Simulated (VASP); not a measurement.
# Li: relaxation of cell and atoms with PBE

Li:

```
CELL_PARAMETERS angstrom
6.96288 0.00000 0.00000
0.00000 6.96288 0.00000
0.00000 0.00000 2.55318
ATOMIC_POSITIONS crystal
Li 0.17680 0.32320 0.00000
Li 0.32320 0.82320 0.00000
Li 0.82320 0.67680 0.00000
Li 0.67680 0.17680 0.00000
Li 0.00000 0.00000 0.00000
Li 0.50000 0.50000 0.00000
```

The cell was generated, and may not be a known phase.

```
Program                : VASP 6.6.1
Task                   : relaxation of cell and atoms
Functional             : PBE
Potentials or basis    : VASP PAW PBE potentials, release 64 (Li_sv)
Cutoff                 : 600 eV
k mesh                 : 6 × 6 × 14
Occupations            : gaussian, width 0.1 eV
Spin                   : no spin polarisation
Dipole correction      : no
Further INCAR settings : ALGO = Fast; EDIFF = 1e-06; IBRION = 2; EDIFFG = -0.01; NSW = 100; ISIF = 3
```

```
Relaxed volume                        : 21.32 Å³/atom
Relaxed cell                          : a = 6.788 Å, b = 6.788 Å, c = 2.776 Å, α = 90.00°, β = 90.00°, γ = 90.00°
Space group after relaxing (to 0.1 Å) : P4/mbm (No. 127)
Energy gained by relaxing             : 64.7 meV/atom
Ionic steps                           : 14
Pressure after relaxing               : 0.0 GPa
Largest force after relaxing          : 0.010 eV/Å
Band gap on the k mesh                : zero (bands 9 and 10 overlap by 4.45 eV)
```

Forces on the atoms (eV/Å):
```
Li  -0.007  0.007  0.000
Li   0.007  0.007  0.000
Li   0.007 -0.007  0.000
Li  -0.007 -0.007  0.000
Li   0.000  0.000  0.000
Li   0.000  0.000  0.000
```

Stress tensor (GPa, compression positive):
```
-0.06  0.00  0.00
 0.00 -0.06  0.00
 0.00  0.00  0.02
```

Step by step:
| step | energy change (eV) | largest force (eV/Å) | pressure (GPa) | volume (Å³) |
| --- | --- | --- | --- | --- |
| 1 | 0.0000 | 0.2307 | 1.45 | 123.78 |
| 2 | -0.1149 | 0.2439 | 0.92 | 127.11 |
| 3 | -0.1936 | 0.2637 | 0.20 | 132.61 |
| 4 | -0.1945 | 0.2658 | 0.14 | 133.16 |
| 5 | -0.2154 | 0.2520 | 0.00 | 134.20 |
| 6 | -0.2655 | 0.2031 | -0.35 | 137.33 |
| 7 | -0.3073 | 0.0932 | -0.91 | 143.74 |
| 8 | -0.3335 | 0.0697 | -0.83 | 141.24 |
| 9 | -0.3750 | 0.0351 | -0.51 | 134.44 |
| 10 | -0.3758 | 0.0668 | -0.44 | 133.08 |
| 11 | -0.3759 | 0.0579 | -0.45 | 133.44 |
| 12 | -0.3836 | 0.0316 | -0.30 | 131.23 |
| 13 | -0.3879 | 0.0058 | -0.05 | 128.17 |
| 14 | -0.3880 | 0.0095 | -0.03 | 127.89 |

Final structure:
```
CELL_PARAMETERS angstrom
6.78811 0.00000 0.00000
0.00000 6.78811 0.00000
0.00000 0.00000 2.77557
ATOMIC_POSITIONS crystal
Li 0.14455 0.35545 0.00000
Li 0.35545 0.85545 0.00000
Li 0.85545 0.64455 0.00000
Li 0.64455 0.14455 0.00000
Li 0.00000 0.00000 0.00000
Li 0.50000 0.50000 0.00000
```

Levels at points of the mesh, in eV from the Fermi level:
| k point | band 7 | band 8 | band 9 | band 10 | band 11 | band 12 | band 13 |
| --- | --- | --- | --- | --- | --- | --- | --- |
| (0.00, 0.00, 0.00) | -3.52 | -1.25 | -1.25 | -1.03 | -0.89 | 1.04 | 1.04 |
| (0.50, 0.00, 0.00) | -2.91 | -2.91 | -0.89 | -0.89 | 0.01 | 0.01 | 1.97 |
| (0.50, 0.50, 0.00) | -2.33 | -2.33 | -2.28 | -2.28 | 1.44 | 1.44 | 2.46 |
| (0.00, 0.00, 0.50) | -0.84 | 1.70 | 1.82 | 2.16 | 2.42 | 2.42 | 2.88 |
| (0.50, 0.00, 0.50) | -0.07 | -0.07 | 2.17 | 2.17 | 2.46 | 2.46 | 3.08 |
| (0.50, 0.50, 0.50) | 0.50 | 0.50 | 0.91 | 0.91 | 2.42 | 2.42 | 2.58 |

Wall time 35 min on 1 thread of Intel(R) Xeon(R) Platinum 8488C (Sapphire Rapids), on a shared host, peak memory 0.31 GiB.

Caveat: the cutoff is under 1.25 times the usual one of these potentials, so pressure, stress and relaxed cells hold a basis-set (Pulay) error.
